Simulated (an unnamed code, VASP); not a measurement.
Ru in VASP and in the unnamed code

INCAR

```
SYSTEM = Ru
  ALGO = Normal
  EDIFF = 1E-6
  ENCUT = 520
  ISIF = 2
  ISMEAR = -1
  LASPH = .TRUE.
  LCHARG = .TRUE.
  LELF = .TRUE.
  LREAL = .FALSE.
  LVHAR = .TRUE.
  LWAVE = .FALSE.
  NBANDS = 51
  NELM = 100
  PREC = Accurate
  SIGMA = 0.08
```

File KPOINTS:

```
k-points
0
G
  14 9 1
  0 0 0
```

File POSCAR:

```
Ru
1.0
    2.6749329043      0.0000000000      0.0000000000
    0.0000000000      4.2243485903      0.0000000000
    0.0000000000      0.0000000000     21.4053000000
Ru
6
Direct
    0.7500000000      0.7500000000      0.3798673069
    0.2500000000      0.2500000000      0.4094005240
    0.2500000000      0.7500000000      0.4830429370
    0.7500000000      0.2500000000      0.5169570628
    0.7500000000      0.7500000000      0.5905994758
    0.2500000000      0.2500000000      0.6201326934
```

Input for the unnamed code:

```yaml
crystal:
  lattice:
    - [2.6749329043, 0.0, 0.0]
    - [0.0, 4.2243485903, 0.0]
    - [0.0, 0.0, 21.4053]
  atoms:
    - { symbol: Ru, position: [0.75, 0.75, 0.3798673069] }
    - { symbol: Ru, position: [0.25, 0.25, 0.409400524] }
    - { symbol: Ru, position: [0.25, 0.75, 0.483042937] }
    - { symbol: Ru, position: [0.75, 0.25, 0.5169570628] }
    - { symbol: Ru, position: [0.75, 0.75, 0.5905994758] }
    - { symbol: Ru, position: [0.25, 0.25, 0.6201326934] }
kpoints:
  mp_grid: { grid: [14, 9, 1] }
scf:
  occupations: { method: fermi_dirac, width: 0.08 }
hamiltonian:
  xc: lda
  pseudopotentials: { kind: paw }
output:
  forces: true
  stress: true
  eigenvalues: true
  core_levels:
    shells: { Ru: ["3d"] }
    counted_from: fermi_level
    add_spin: false
```

Alike in both runs: task single point; functional LDA; k mesh 14 × 9 × 1; occupations fermi-dirac, width 0.08 eV; no spin polarisation.

```csv
,VASP,unnamed code
version,VASP 6.6.1,unnamed code
potentials or method,"VASP PAW LDA potentials, release 64 (Ru_pv)","PAW with the unnamed code's default frozen-core files, scalar-relativistic"
plane-wave cutoff (eV),520,420
valence electrons in the cell,84,96
```

|  | VASP | unnamed code | unnamed code less VASP |
| --- | --- | --- | --- |
| rms of the force components (eV/Å) | 0.024 | 0.001 | -0.0232 |

LDA's correlation is that of Perdew and Zunger in VASP and of Perdew and Wang (1992) in the unnamed code. Atom by atom the forces differ by 0.024 eV/Å (rms over components). VASP's potentials hold 84 valence electrons a cell and the unnamed code's 96, so a difference there can come from the potentials and not from the codes.

Time and hardware:

- unnamed code: 118 s of wall time on 2 threads of an Arm Neoverse V2, started by `dft run input.yaml --threads 2 --pin off --max-ram 4096MiB --backend cpu --events-out ev --progress --plain --runs-dir out`.

Each run was timed once on a host shared with other jobs, which can slow it. A run may also have computed things that aren't shown. The unnamed code was a development build. These times show the scale of the cost.
